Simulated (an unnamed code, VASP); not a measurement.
# One calculation of Sb, two programs

```xyz
2
Lattice="2.1506 1.2416 3.8002 -2.1506 1.2416 3.8002 0.0000 -2.4833 3.8002" Properties=species:S:1:pos:R:3 pbc="T T T"
Sb    0.0000    0.0000    2.6636
Sb    0.0000    0.0000    8.7369
```

Change from the starting cell: strain +0.000 along x and y, +0.015 along z, atoms carried along.

Alike in both runs: task single point; functional PBEsol; k mesh 12 × 12 × 12; occupations gaussian, width 0.15 eV; no spin polarisation.

|  | VASP | unnamed code |
| --- | --- | --- |
| version | VASP 6.6.1 | unnamed code |
| potentials or method | VASP PAW PBE potentials, release 64 (Sb_d_GW) | scalar-relativistic, plane waves, PAW |
| plane-wave cutoff (eV) | 500 | 420 |
| valence electrons in the cell | 30 | 30 |

The unnamed code gave:

```
gap on the k mesh at the Fermi level (eV)                     : none
pressure (GPa)                                                : -0.4
traceless stress, the component that is largest in VASP (GPa) : -0.59
rms of the force components (eV/Å)                            : 0.038
```

Question: What did VASP give for the same quantities?

Answer: gap on the k mesh at the Fermi level (eV): none; pressure (GPa): -0.4; traceless stress, the component that is largest in VASP (GPa): -0.59; rms of the force components (eV/Å): 0.037.

VASP's potentials were made for PBE, not for PBEsol. Atom by atom the forces differ by 0.001 eV/Å (rms over components). A gap of «none» marks a metal or a gap that the smearing closes.

Neither program's run includes spin-orbit coupling.

Run times:

- unnamed code: 11 s of wall time on 1 thread of an Arm Neoverse V1, started by `dft run input.yaml --threads 1 --pin off --max-ram 2560MiB --backend cpu --events-out ev --progress --plain --runs-dir out`.

Each run was timed once on a host shared with other jobs, which can slow it. A time includes anything else that the run computed. The unnamed code was a development build.
